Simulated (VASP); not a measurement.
Here is a VASP 6.6.1 calculation.

The input INCAR:

```
SYSTEM = Fe
ALGO = Normal ; EDIFF = 1E-6
ENCUT = 600 ; GGA = PE
GGA_COMPAT = .FALSE. ; ISIF = 2
ISMEAR = -1 ; LASPH = .TRUE.
LCHARG = .FALSE. ; LMAXMIX = 4
LNONCOLLINEAR = .TRUE. ; LORBIT = 11
LREAL = .FALSE. ; LWAVE = .FALSE.
MAGMOM = 0 0 2 0.174 0 1.992 ; NBANDS = 28
NELM = 200 ; PREC = Accurate
SIGMA = 0.27211386245988
```

The input KPOINTS:

```
k-points
0
G
  2 2 2
  0 0 0
```

Contents of POSCAR:

```
Fe
1.0
    2.8660000000      0.0000000000      0.0000000000
    0.0000000000      2.8660000000      0.0000000000
    0.0000000000      0.0000000000      2.8660000000
Fe
2
Direct
   -0.0034891835      0.0000000000      0.0000000000
    0.5200000000      0.5000000000      0.5000000000
```

Potentials or basis: VASP PAW PBE potentials, release 64 (Fe).

The run is started by

```bash
$ cat potpaw_PBE.64/Fe/POTCAR > POTCAR
$ mpirun -np 1 vasp_ncl > vasp.out
```

Q: What does it give for the largest force?

A: 0.142 eV/Å.

Q: What does it give for the band gap on the k mesh?

A: Zero (bands 16 and 17 overlap by 0.44 eV).

Q: Estimate the pressure.

A: 9.1 GPa.

Moments on the atoms (μB; x, y, z):
```
Fe  -0.01  0.00  2.25
Fe   0.21  0.00  2.24
```

Caveat: the k points lie up to 1.10 Å⁻¹ apart, too coarse for converged energies, forces and pressures; so wide a smearing shifts energies and pressures.

The PBE single point behind this (2 atoms in its input) took 19 s of wall time on one MPI rank of Intel Xeon (Emerald Rapids). The host was shared with other jobs, which can slow a run.
